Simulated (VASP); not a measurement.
Au: single point with PBEsol

Crystal: Au.

```
Au
1.0
     0.00000    2.04182    2.04182
     2.04182    0.00000    2.04182
     2.04182    2.04182    0.00000
Au
1
Direct
  0.00000 0.00000 0.00000
```

```
Program             : VASP 6.6.1
Task                : single point
Functional          : PBEsol
Potentials or basis : VASP PAW PBE potentials, release 64 (Au)
Cutoff              : 500 eV
k mesh              : 26 × 26 × 26
Occupations         : gaussian, width 0.1 eV
Spin                : no spin polarisation
```

```json
{
 "Pressure": "-0.4 GPa",
 "Band gap on the k mesh": "zero (an odd number of electrons rules out a gap without spin polarisation)"
}
```

Levels at points of the mesh, in eV from the Fermi level:
```csv
k point,band 4,band 5,band 6,band 7,band 8,band 9
"(0.00, 0.00, 0.00)",-4.69,-3.16,-3.16,14.49,18.49,18.49
"(0.50, 0.00, 0.00)",-1.95,-1.95,-1.04,3.05,13.93,17.09
"(0.50, 0.50, 0.00)",-1.63,-1.63,0.94,5.74,9.95,9.95
```

Wall time 60 s on 1 thread of Intel(R) Xeon(R) Processor (Emerald Rapids), with other jobs on the host, peak memory 0.22 GiB.

Caveat: the PAW data sets were made with another functional, which shifts forces and pressure a little; spin-orbit coupling is left out, which moves the levels of the heavy elements.
